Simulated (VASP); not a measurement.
# PaCuGe (P-6m2) in VASP: a series of runs

The runs below take PaCuGe through single point, with PBEsol.

Program: VASP 6.6.1. These are calculated values, not measurements. Logs are shortened: lines on timing, memory, paths and dates and some standing lists are left out, and cuts for length are marked.

**1. The cell of the first run**

The structure is hexagonal, space group P-6m2 (No. 187). The conventional cell has a = 4.075 Å, b = 4.075 Å, c = 3.853 Å, α = 90.00°, β = 90.00°, γ = 120.00°. Pa (site symmetry -6m2) has 6 Cu at 3.04 Å and 6 Ge at 3.04 Å and 8 Pa at 3.85 to 4.07 Å within 4.1 Å. Within 3.1 Å of Cu (site symmetry -6m2) lie 3 Ge at 2.35 Å and 6 Pa at 3.04 Å. Ge (site symmetry -6m2) has 3 Cu at 2.35 Å and 6 Pa at 3.04 Å within 3.1 Å.

**2. Single point, PBEsol, collinear spin**

The input, INCAR:

```
ALGO = Normal
EDIFF = 1E-6
ENCUT = 520
GGA = PS
ISIF = 2
ISMEAR = 0
ISPIN = 2
LASPH = True
LCHARG = False
LMAXMIX = 6
LORBIT = 11
LREAL = False
LWAVE = False
MAGMOM = 0.05 0 0
NBANDS = 30
NELM = 150
PREC = Accurate
SIGMA = 0.05
```

The input, KPOINTS:

```
k-points
0
Gamma
  10 10 8
```

The input, POSCAR:

```
PaCuGe
1.0
    4.0747738879      0.0000000000      0.0000000000
   -2.0373869440      3.5288577016      0.0000000000
    0.0000000000      0.0000000000      3.8530406865
Pa Cu Ge
1 1 1
Direct
    0.0000000000      0.0000000000      0.0000000000
    0.6666666667      0.3333333333      0.5000000000
    0.3333333333      0.6666666667      0.5000000000
```

Potentials or basis: VASP PAW PBE potentials, release 64 (Pa, Cu, Ge_d).

Started as:

```sh
cat potpaw_PBE.64/Pa/POTCAR potpaw_PBE.64/Cu/POTCAR potpaw_PBE.64/Ge_d/POTCAR > POTCAR
mpirun -np 1 vasp_std > vasp.out
```

OUTCAR:

```text
EDIFF = 1E-6
   ENCUT = 520
   GGA = PS
   ISIF = 2
   ISMEAR = 0
   ISPIN = 2
   LASPH = True
   LORBIT = 11
   LREAL = False
   NELM = 150
   PREC = Accurate

 ion  position               nearest neighbor table
   1  0.000  0.000  0.000-   2 3.04   3 3.04   2 3.04   3 3.04   2 3.04   2 3.04   3 3.04   3 3.04
                             2 3.04   2 3.04   3 3.04   3 3.04
   2  0.667  0.333  0.500-   3 2.35   3 2.35   3 2.35   1 3.04   1 3.04   1 3.04   1 3.04   1 3.04
                             1 3.04
   3  0.333  0.667  0.500-   2 2.35   2 2.35   2 2.35   1 3.04   1 3.04   1 3.04   1 3.04   1 3.04
                             1 3.04

  LATTYP: Found a hexagonal cell.
 ALAT       =     4.0747738879
 C/A-ratio  =     0.9455839250

  Lattice vectors:

 A1 = (   4.0747738879,   0.0000000000,   0.0000000000)
 A2 = (  -2.0373869440,   3.5288577016,   0.0000000000)
 A3 = (   0.0000000000,   0.0000000000,   3.8530406865)

Analysis of symmetry for initial positions (statically):
=====================================================================
 Subroutine PRICEL returns:
 Original cell was already a primitive cell.

 Routine SETGRP: Setting up the symmetry group for a
 hexagonal supercell.

 Subroutine GETGRP returns: Found 12 space group operations
 (whereof 12 operations were pure point group operations)
 out of a pool of 24 trial point group operations.

The static configuration has the point symmetry D_3h.

Analysis of symmetry for dynamics (positions and initial velocities):
=====================================================================
 Subroutine PRICEL returns:
 Original cell was already a primitive cell.

 Routine SETGRP: Setting up the symmetry group for a
 hexagonal supercell.

 Subroutine GETGRP returns: Found 12 space group operations
 (whereof 12 operations were pure point group operations)
 out of a pool of 24 trial point group operations.

The dynamic configuration has the point symmetry D_3h.

Analysis of structural, dynamic, and magnetic symmetry:
=====================================================================
 Subroutine PRICEL returns:
 Original cell was already a primitive cell.

 Routine SETGRP: Setting up the symmetry group for a
 hexagonal supercell.

 Subroutine GETGRP returns: Found 12 space group operations
 (whereof 12 operations were pure point group operations)
 out of a pool of 24 trial point group operations.

The overall configuration has the point symmetry D_3h.

 Subroutine INISYM returns: Found 12 space group operations
 (whereof 12 operations are pure point group operations),
 and found     1 'primitive' translations

----------------------------------------------------------------------------------------

                                     Primitive cell

  volume of cell :      55.4040

  direct lattice vectors                    reciprocal lattice vectors
     4.074773888  0.000000000  0.000000000     0.245412390  0.141688910  0.000000000
    -2.037386944  3.528857702  0.000000000     0.000000000  0.283377819  0.000000000
     0.000000000  0.000000000  3.853040686     0.000000000  0.000000000  0.259535282

  length of vectors
     4.074773888  4.074773888  3.853040686     0.283377819  0.283377819  0.259535282

  position of ions in fractional coordinates (direct lattice)
     0.000000000  0.000000000  0.000000000
     0.666666667  0.333333333  0.500000000
     0.333333333  0.666666667  0.500000000

  ion indices of the primitive-cell ions
   primitive index   ion index
                 1           1
                 2           2
                 3           3

----------------------------------------------------------------------------------------

 KPOINTS: k-points

Automatic generation of k-mesh.
 Grid dimensions read from file:
 generate k-points for:   10   10    8

 Generating k-lattice:

  Cartesian coordinates                     Fractional coordinates (reciprocal lattice)
     0.024541239  0.014168891  0.000000000     0.100000000  0.000000000  0.000000000
     0.000000000  0.028337782  0.000000000     0.000000000  0.100000000  0.000000000
     0.000000000  0.000000000  0.032441910     0.000000000  0.000000000  0.125000000

  Length of vectors
     0.028337782  0.028337782  0.032441910

  Shift w.r.t. Gamma in fractional coordinates (k-lattice)
     0.000000000  0.000000000  0.000000000

 Subroutine IBZKPT returns following result:
 ===========================================

 Found     70 irreducible k-points:

 Following reciprocal coordinates:
            Coordinates               Weight
  0.000000  0.000000  0.000000      1.000000
  0.100000 -0.000000  0.000000      6.000000
  0.200000 -0.000000  0.000000      6.000000
  0.300000  0.000000  0.000000      6.000000
  0.400000  0.000000  0.000000      6.000000
  0.500000  0.000000  0.000000      3.000000
[... 16 lines left out ...]
  0.300000  0.100000  0.125000     24.000000
  0.400000  0.100000  0.125000     24.000000
 [... further k-points ...]
   k-points           NKPTS =     70   k-points in BZ     NKDIM =     70   number of bands    NBANDS=     30
   number of dos      NEDOS =    301   number of ions     NIONS =      3
   total plane-waves  NPLWV =  27000
   dimension x,y,z NGX =    30 NGY =   30 NGZ =   30
   dimension x,y,z NGXF=    60 NGYF=   60 NGZF=   60
   ions per type =               1   1   1
   NGX,Y,Z   is equivalent  to a cutoff of  12.24, 12.24, 12.94 a.u.
   NGXF,Y,Z  is equivalent  to a cutoff of  24.48, 24.48, 25.89 a.u.
 SYSTEM =  unknown system
   PREC   = accura    normal or accurate (medium, high low for compatibility)
   ISTART =      0    job   : 0-new  1-cont  2-samecut
   ICHARG =      2    charge: 1-file 2-atom 10-const
   ISPIN  =      2    spin polarized calculation?
   LNONCOLLINEAR =      F non collinear calculations
   LSORBIT =      F    spin-orbit coupling
   LASPH  =      T    aspherical Exc in radial PAW
   ENCUT  =  520.0 eV  38.22 Ry    6.18 a.u.   7.58  7.58  7.16*2*pi/ulx,y,z
   NELM   =    150;   NELMIN=  2; NELMDL= -5     # of ELM steps
   EDIFF  = 0.1E-05   stopping-criterion for ELM
   LREAL  =      F    real-space projection
   EDIFFG = 0.1E-04   stopping-criterion for IOM
   NSW    =      0    number of steps for IOM
   IBRION =     -1    ionic relax: 0-MD 1-quasi-New 2-CG
   NFREE  =      0    steps in history (QN), initial steepest desc. (CG)
   ISIF   =      2    stress and relaxation
   ISYM   =      2    0-nonsym 1-usesym 2-fastsym
   POTIM  = 0.5000    time-step for ionic-motion
   TEBEG  =    0.0;   TEEND  =   0.0 temperature during run
   PSTRESS=    0.0 pullay stress
   NELECT =      38.0000    total number of electrons
   NUPDOWN=      -1.0000    fix difference up-down
   EMIN   =  10.00;   EMAX   =-10.00  energy-range for DOS
[... 5 lines left out ...]
     AMIX     =   0.40;   BMIX     =  1.00
     AMIX_MAG =   1.60;   BMIX_MAG =  1.00
  volume/ion in A,a.u.               =      18.47       124.63
  Fermi-wavevector in a.u.,A,eV,Ry     =   1.443740  2.728273 28.359776  2.084385
  Thomas-Fermi vector in A             =   2.562114
   LORBIT       =     11    0 simple, 1 ext, 2 COOP (PROOUT), +10 PAW based schemes
   GGA     = PS    functional components
   LHFCALC =     F    Hartree Fock is set to
   AEXX    =    0.0000 exact exchange contribution
   IVDW    =     0    specifies the selected vdW correction
   LEPSILON=     F    determine dielectric tensor
   LRPA    =     F    only Hartree local field effects (RPA)
 spin polarized calculation
 Gauss-broadening in eV      SIGMA  =   0.05
  energy-cutoff  :      520.00
  volume of cell :       55.40
 maximum number of plane-waves:      1509
   NGX = 15   NGY = 15   NGZ = 15

 number of electron      37.9999978 magnetization       0.0000026

 number of electron      37.9999978 magnetization      -0.0000001

 Free energy of the ion-electron system (eV)
  ---------------------------------------------------
  ext. energy  EPLUGINS =         0.00000000
  ---------------------------------------------------
  free energy    TOTEN  =       -20.64598485 eV

  energy without entropy =      -20.64499552  energy(sigma->0) =      -20.64549019

 E-fermi :   9.6572     XC(G=0): -12.1358

 val. band max:        9.6569529235   @ k =   0.0000   0.0000   0.1250
 cond. band min:       9.6827495098   @ k =   0.3000   0.3000   0.0000
 fundamental gap:      0.0257965864
 Fermi energy:         9.6572074012

 spin component 1

 k-point     1 :       0.0000    0.0000    0.0000
  band No.  band energies     occupation
      1     -32.7592      1.00000
      2     -14.2432      1.00000
      3     -14.2432      1.00000
      4     -14.2019      1.00000
      5     -14.2019      1.00000
      6     -14.1958      1.00000
[... 22 lines left out ...]
     29      13.3140      0.00000
     30      15.5906      0.00000
[... 728 lines left out ...]
  band No.  band energies     occupation
      1     -32.7344      1.00000
      2     -14.2422      1.00000
      3     -14.2357      1.00000
      4     -14.2110      1.00000
      5     -14.2049      1.00000
      6     -14.1901      1.00000
[... 22 lines left out ...]
     29      14.2375      0.00000
     30      14.6655      0.00000

 [... further k-points ...]

 spin component 2

 k-point     1 :       0.0000    0.0000    0.0000
  band No.  band energies     occupation
      1     -32.7592      1.00000
      2     -14.2432      1.00000
      3     -14.2432      1.00000
      4     -14.2019      1.00000
      5     -14.2019      1.00000
      6     -14.1958      1.00000
[... 22 lines left out ...]
     29      13.3140      0.00000
     30      15.5906      0.00000
[... 728 lines left out ...]
  band No.  band energies     occupation
      1     -32.7344      1.00000
      2     -14.2422      1.00000
      3     -14.2357      1.00000
      4     -14.2110      1.00000
      5     -14.2049      1.00000
      6     -14.1901      1.00000
[... 22 lines left out ...]
     29      14.2375      0.00000
     30      14.6655      0.00000

 [... further k-points ...]

------------------------ aborting loop because EDIFF is reached ----------------------------------------

  FORCE on cell =-STRESS in cart. coord.  units (eV):
  Direction    XX          YY          ZZ          XY          YZ          ZX
  --------------------------------------------------------------------------------------
  -------------------------------------------------------------------------------------
  Total       -0.0441627     -0.0441627     -0.0628615      0.0000000      0.0000000      0.0000000
  in kB       -1.2770999     -1.2770999     -1.8178347      0.0000000      0.0000000      0.0000000
  external PRESSURE =      -1.4573448 kB  Pullay stress =       0.0000000 kB

 VOLUME and BASIS-vectors are now :
 -----------------------------------------------------------------------------
  energy-cutoff  :      520.00
  volume of cell :       55.40
      direct lattice vectors                 reciprocal lattice vectors
     4.074773888  0.000000000  0.000000000     0.245412390  0.141688910  0.000000000
    -2.037386944  3.528857702  0.000000000     0.000000000  0.283377819  0.000000000
     0.000000000  0.000000000  3.853040686     0.000000000  0.000000000  0.259535282

 POSITION                                       TOTAL-FORCE (eV/Angst)
 -----------------------------------------------------------------------------------
      0.00000      0.00000      0.00000        -0.000000      0.000000      0.000000
      2.03739      1.17629      1.92652         0.000000     -0.000000      0.000000
     -0.00000      2.35257      1.92652        -0.000000      0.000000      0.000000
 -----------------------------------------------------------------------------------
    total drift:                               -0.000001      0.000001     -0.000000

  FREE ENERGIE OF THE ION-ELECTRON SYSTEM (eV)
  ---------------------------------------------------
  free  energy   TOTEN  =       -20.6459848541 eV

  energy  without entropy=      -20.6449955197  energy(sigma->0) =      -20.64549019

 total charge

# of ion       s       p       d       f       tot
--------------------------------------------------
    1        2.160   5.936   1.310   1.122  10.528
    2        0.523   0.540   9.095   0.000  10.158
    3        1.114   1.399  10.053   0.000  12.565
--------------------------------------------------
tot          3.797   7.874  20.458   1.122  33.251

 magnetization (x)

# of ion       s       p       d       f       tot
--------------------------------------------------
    1        0.000  -0.000   0.000   0.000   0.000
    2       -0.000   0.000  -0.000   0.000   0.000
    3       -0.000  -0.000  -0.000   0.000  -0.000
--------------------------------------------------
tot          0.000  -0.000   0.000   0.000   0.000
```

Run time: 8.3 min. Hardware: 1 thread of AMD EPYC 7R13 (Zen 3), shared host; peak memory 0.32 GiB.

Results:

| Item | Value |
| --- | --- |
| Free energy | -20.6460 eV |
| Pressure | -0.1 GPa |
| Band gap on the k mesh | zero (filled and empty bands overlap) |
| Net moment | 0.00 μB per cell |
| Valence electrons inside the program's atomic spheres | Pa 10.53; Cu 10.16; Ge 12.56 |

Caveat: the PAW data sets were made with another functional, which shifts forces and pressure a little; spin-orbit coupling is left out, which moves the levels of the heavy elements.

**3. Single point, PBEsol, collinear spin**

The input, INCAR:

```
SYSTEM = PaCuGe
ALGO = Normal ; EDIFF = 1E-6
ENCUT = 520 ; GGA = PS
ISIF = 2 ; ISMEAR = 0
ISPIN = 2 ; LASPH = .True.
LCHARG = .True. ; LELF = .True.
LMAXMIX = 6 ; LORBIT = 11
LREAL = .False. ; LVHAR = .True.
LWAVE = .False. ; MAGMOM = 0.05 0 0
NBANDS = 30 ; NELM = 150
PREC = Accurate ; SIGMA = 0.05
```

The input, KPOINTS:

```
k-points
0
Gamma
  10 10 8
  0 0 0
```

POSCAR is that of step 2.

Potentials or basis: VASP PAW PBE potentials, release 64 (Pa, Cu, Ge_d).

Started as:

```sh
cat potpaw_PBE.64/Pa/POTCAR potpaw_PBE.64/Cu/POTCAR potpaw_PBE.64/Ge_d/POTCAR > POTCAR
mpirun -np 1 vasp_std > vasp.out
```

It took 8.7 min on 1 thread of AMD EPYC 7R13 (Zen 3), shared host; peak memory 0.32 GiB.

It converged, with:

```yaml
Free_energy: -20.6460 eV
Pressure: -0.1 GPa
Band_gap_on_the_k_mesh: zero (filled and empty bands overlap)
Net_moment: 0.00 μB per cell
Valence_electrons_inside_the_program's_atomic_spheres: Pa 10.53; Cu 10.16; Ge 12.56
```

Levels at points of the mesh, in eV from the Fermi level:
Spin up:
| k point | band 16 | band 17 | band 18 | band 19 | band 20 | band 21 | band 22 | band 23 |
| --- | --- | --- | --- | --- | --- | --- | --- | --- |
| (0.00, 0.00, 0.00) | -1.18 | -1.18 | -1.05 | -0.60 | -0.05 | 0.42 | 0.42 | 0.68 |
| (0.50, 0.00, 0.00) | -3.77 | -1.41 | -0.95 | -0.92 | 0.24 | 0.38 | 0.46 | 0.81 |
| (0.00, 0.00, 0.50) | -3.30 | -0.68 | -0.68 | -0.16 | 0.38 | 0.80 | 0.80 | 0.94 |
| (0.50, 0.00, 0.50) | -3.16 | -2.93 | -2.18 | -0.10 | 0.39 | 0.52 | 0.67 | 0.81 |
Spin down:
| k point | band 15 | band 16 | band 17 | band 18 | band 19 | band 20 | band 21 | band 22 | band 23 | band 24 |
| --- | --- | --- | --- | --- | --- | --- | --- | --- | --- | --- |
| (0.00, 0.00, 0.00) | -3.76 | -1.18 | -1.18 | -1.05 | -0.60 | -0.05 | 0.42 | 0.42 | 0.68 | 0.68 |
| (0.50, 0.00, 0.00) | -3.80 | -3.77 | -1.41 | -0.95 | -0.92 | 0.24 | 0.38 | 0.46 | 0.81 | 0.84 |
| (0.00, 0.00, 0.50) | -3.87 | -3.30 | -0.68 | -0.68 | -0.16 | 0.38 | 0.80 | 0.80 | 0.94 | 0.94 |
| (0.50, 0.00, 0.50) | -3.52 | -3.16 | -2.93 | -2.18 | -0.10 | 0.39 | 0.52 | 0.67 | 0.81 | 0.86 |

Caveat: the PAW data sets were made with another functional, which shifts forces and pressure a little; spin-orbit coupling is left out, which moves the levels of the heavy elements.

The gap in the log of VASP goes by the Fermi energy; the results here count the filled bands.